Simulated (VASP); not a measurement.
# MgO (P6_3/mmc) in VASP: settings compared, part 2 of 2

VASP 6.6.1.

**3. G0W0 quasiparticle levels, PBE**

The input, POSCAR:

```
MgO
1.0
    3.4840796111      0.0000000000      0.0000000000
   -1.7420398056      3.0173014520      0.0000000000
    0.0000000000      0.0000000000      4.1853171324
Mg O
2 2
Direct
    0.6666666667      0.3333333333      0.7500000000
    0.3333333333      0.6666666667      0.2500000000
    0.6666666667      0.3333333333      0.2500000000
    0.3333333333      0.6666666667      0.7500000000
```

The input, INCAR.step1:

```
PREC = Accurate ; ENCUT = 500
EDIFF = 1E-8 ; ISMEAR = 0
SIGMA = 0.01 ; LREAL = F
LASPH = T ; NELM = 100
ALGO = Normal ; LWAVE = T
LCHARG = F ; GGA = PE
```

The input, INCAR.step2:

```
PREC = Accurate ; ENCUT = 500
EDIFF = 1E-8 ; ISMEAR = 0
SIGMA = 0.01 ; LREAL = F
LASPH = T ; NELM = 1
ALGO = Exact ; LWAVE = T
LCHARG = F ; GGA = PE
NBANDS = 173 ; LOPTICS = T
ISTART = 1
```

The input, INCAR.step3:

```
PREC = Accurate ; ENCUT = 500
EDIFF = 1E-8 ; ISMEAR = 0
SIGMA = 0.01 ; LREAL = F
LASPH = T ; ALGO = EVGW0
LWAVE = F ; LCHARG = F
GGA = PE ; NELMGW = 1
NBANDS = 173 ; ENCUTGW = 140.0
NOMEGA = 96 ; PRECFOCK = Fast
ISTART = 1 ; NBANDSGW = 16
OMEGAMAX = 20
```

The input, KPOINTS:

```
Automatic mesh
0
Gamma
  6 6 4
```

Potentials or basis: VASP PAW PBE potentials, release 64 (Mg_GW, O_GW).

On the command line:

```sh
$ cat potpaw_PBE.64/Mg_GW/POTCAR potpaw_PBE.64/O_GW/POTCAR > POTCAR
$ cp INCAR.step1 INCAR
$ mpirun -np 1 vasp_std > vasp.out
$ cp INCAR.step2 INCAR
$ mpirun -np 1 vasp_std > vasp.out
$ cp INCAR.step3 INCAR
$ mpirun -np 1 vasp_std > vasp.out
```

OUTCAR:

```text
PREC = Accurate
   ENCUT = 500
   EDIFF = 1E-8
   ISMEAR = 0
   LREAL = F
   LASPH = T
   GGA = PE
   NELMGW = 1
   ENCUTGW = 140.0
   PRECFOCK = Fast
   ISTART = 1

 ion  position               nearest neighbor table
   1  0.667  0.333  0.750-   4 2.01   4 2.01   4 2.01   3 2.09   3 2.09
   2  0.333  0.667  0.250-   3 2.01   3 2.01   3 2.01   4 2.09   4 2.09
   3  0.667  0.333  0.250-   2 2.01   2 2.01   2 2.01   1 2.09   1 2.09
   4  0.333  0.667  0.750-   1 2.01   1 2.01   1 2.01   2 2.09   2 2.09

  LATTYP: Found a hexagonal cell.
 ALAT       =     3.4840796111
 C/A-ratio  =     1.2012690867

  Lattice vectors:

 A1 = (   3.4840796111,   0.0000000000,   0.0000000000)
 A2 = (  -1.7420398056,   3.0173014520,   0.0000000000)
 A3 = (   0.0000000000,   0.0000000000,   4.1853171324)

Analysis of symmetry for initial positions (statically):
=====================================================================
[... 151 lines left out ...]
   GGA     = PE    functional components
   LHFCALC =     T    Hartree Fock is set to
   PRECFOCK=fast      Normal, Fast or Accurate (Low or Medium for compatibility)
   ENCUT4O =  -1.0   cutoff for four orbital integrals eV
   NKREDX  =     1    reduce k-point grid by
   NKREDY  =     1    reduce k-point grid by
   NKREDZ  =     1    reduce k-point grid by
   AEXX    =    1.0000 exact exchange contribution
   HFSCREEN=    0.0000 screening length (either q_TF or 0.3 A-1)
   HFSCREENC=   0.0000 screening length for correlation (either q_TF or 0.3 A-1)
   ENCUTFOCK=  -1.0 apply spherical cutoff to Coloumb kernel
   IVDW    =     0    specifies the selected vdW correction
   LEPSILON=     F    determine dielectric tensor
   LRPA    =     F    only Hartree local field effects (RPA)
   LRPAFORCE           =     F    calculate RPA forces
   ENCUTGW             = 140.0    cutoff for response function in eV
   ENCUTGWSOFT         = 112.0    soft cutoff for Coulomb kernel in GW response function in eV
   ENCUTLF             =  -1.0    cutoff for local field effects
   NELMGW              =     1    number of iterations in solving QP/BSE equation
   NELMHF              =     1    number of iterations in the inner HF iteration
   NKREDLFX            =     1    NKREDLFY  =   1   NKREDLFZ  =   1
 non-spin polarized calculation
 Gauss-broadening in eV      SIGMA  =   0.01
  energy-cutoff  :      500.00
  volume of cell :       44.00
 maximum number of plane-waves:      1132
 NGX is ok and might be reduce to    28
   NGX = 13   NGY = 13   NGZ = 15
 maximum number of plane-waves:       176
 NGX is ok and might be reduce to    14

 QP shifts <psi_nk| G(iteration)W_0 |psi_nk>: iteration 1
 for sc-GW calculations column KS-energies equals QP-energies in previous step
 and V_xc(KS)=  KS-energies - (<T + V_ion + V_H > + <T+V_H+V_ion>^1  + <V_x>^1)

 k-point   1 :       0.0000    0.0000    0.0000
  band No.  KS-energies  QP-energies   sigma(KS)   V_xc(KS)     V^pw_x(r,r')   Z            occupation Imag(sigma)

      1     -14.9428     -17.1093     -21.5319     -18.4241     -30.1536       0.6971       2.0000       1.0634
      2     -13.5462     -15.5224     -22.8775     -19.9778     -31.4661       0.6815       2.0000       0.8721
      3      -1.6470      -3.4269     -18.0246     -15.6264     -22.2088       0.7422       2.0000       0.0810
      4       0.2668      -1.2633     -19.9572     -17.9393     -23.9807       0.7582       2.0000       0.0540
      5       0.2668      -1.2633     -19.9572     -17.9393     -23.9807       0.7582       2.0000       0.0540
      6       1.1931      -0.1940     -20.5639     -18.7558     -24.4015       0.7671       2.0000       0.0450
[... 395 lines left out ...]
      2     -13.9265     -16.0092     -22.5841     -19.6089     -31.1796       0.7000       2.0000       0.9323
      3      -1.5966      -3.3100     -18.0018     -15.6941     -22.1368       0.7425       2.0000       0.0809
      4      -1.5966      -3.3100     -18.0018     -15.6941     -22.1368       0.7425       2.0000       0.0809
      5      -0.4831      -2.1845     -18.1399     -15.8995     -21.9505       0.7594       2.0000       0.0605
      6      -0.4831      -2.1845     -18.1399     -15.8995     -21.9505       0.7594       2.0000       0.0605
[... 8 lines left out ...]
     15      19.5340      20.7007      -7.2798      -8.7142      -2.7689       0.8134       0.0000      -0.1999
     16      19.5340      20.7007      -7.2798      -8.7142      -2.7689       0.8134       0.0000      -0.1999
```

OUTCAR.step2:

```text
PREC = Accurate
   ENCUT = 500
   EDIFF = 1E-8
   ISMEAR = 0
   LREAL = F
[... 1044 lines left out ...]
     0.00000     3.03974     3.03974     3.02312    -0.00000    -0.00000    -0.00000
     1.79015     3.13043     3.13043     3.13120    -0.00000    -0.00000    -0.00000
     3.58031     3.57047     3.57047     2.88762    -0.00000    -0.00000    -0.00000
     5.37046     4.11237     4.11237     4.13791    -0.00000    -0.00000    -0.00000
     7.16062     3.56319     3.56319     2.46589    -0.00000     0.00000     0.00000
     8.95077     1.52988     1.52988     3.60313    -0.00000     0.00000    -0.00000
[... 92 lines left out ...]
   175.43515     0.98382     0.98382     0.98377     0.00000     0.00000     0.00000
   177.22530     0.98419     0.98419     0.98414     0.00000     0.00000     0.00000
```

Wall time 9.7 min (1 thread of Intel Xeon 6975P-C (Granite Rapids), shared host); peak memory 0.82 GiB.

What came out:

```yaml
Quasiparticle_gap: 5.62 eV
Least_direct_quasiparticle_gap: 5.62 eV
Band_gap_of_the_starting_levels_on_the_mesh: 3.44 eV
Least_direct_gap_of_the_starting_levels_on_the_mesh: 3.44 eV
```

Caveat: the k points lie up to 0.38 Å⁻¹ apart; bands, screening cutoff and mesh are small and nothing is extrapolated, so the quasiparticle values aren't converged.
